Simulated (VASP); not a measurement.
Set up this calculation in VASP 6.6.1, as the native input.

```
Task                   : single point
Functional             : r2SCAN
Potentials or basis    : VASP PAW PBE potentials, release 64 (Si)
Cutoff                 : 550 eV
k mesh                 : 12 × 12 × 12
Occupations            : gaussian, width 0.01 eV
Spin                   : no spin polarisation
Dipole correction      : no
Further INCAR settings : ALGO = Normal; EDIFF = 1e-06; NBANDS = 11
```

The system is Si.

```
Si
1.0
     0.00000    2.71500    2.71500
     2.71500    0.00000    2.71500
     2.71500    2.71500    0.00000
Si
2
Direct
  0.00000 0.00000 0.00000
  0.25000 0.25000 0.25000
```

The input as run:

POSCAR

```
Si
1.0
    0.0000000000      2.7150000000      2.7150000000
    2.7150000000      0.0000000000      2.7150000000
    2.7150000000      2.7150000000      0.0000000000
Si
2
Direct
    0.0000000000      0.0000000000      0.0000000000
    0.2500000000      0.2500000000      0.2500000000
```

INCAR.step1

```
ALGO = Normal
EDIFF = 1E-5
ENCUT = 550
GGA = PE
GGA_COMPAT = F
ISMEAR = 0
LASPH = T
LCHARG = F
LREAL = F
LWAVE = T
NBANDS = 11
NELM = 120
PREC = Accurate
SIGMA = 0.01
```

INCAR.step2

```
ALGO = Normal
EDIFF = 1E-6
ENCUT = 550
GGA_COMPAT = F
ISIF = 2
ISMEAR = 0
ISTART = 1
LASPH = T
LCHARG = F
LMIXTAU = T
LREAL = F
LWAVE = F
METAGGA = R2SCAN
NBANDS = 11
NELM = 120
PREC = Accurate
SIGMA = 0.01
```

KPOINTS

```
k-points
0
Gamma
  12 12 12
```

Potentials or basis: VASP PAW PBE potentials, release 64 (Si).

Command:

```bash
$ cat potpaw_PBE.64/Si/POTCAR > POTCAR
$ cp INCAR.step1 INCAR
$ mpirun -np 1 vasp_std > vasp.out
$ cp INCAR.step2 INCAR
$ mpirun -np 1 vasp_std > vasp.out
```

It gave:

- Pressure: 0.5 GPa
- Band gap on the k mesh: 0.77 eV (least direct gap 2.76 eV)

Caveat: the PAW data sets were made with another functional, which shifts forces and pressure a little.

Wall time 4.5 min on 1 thread of Intel Xeon 8481C, with other jobs on the host, peak memory 0.17 GiB.
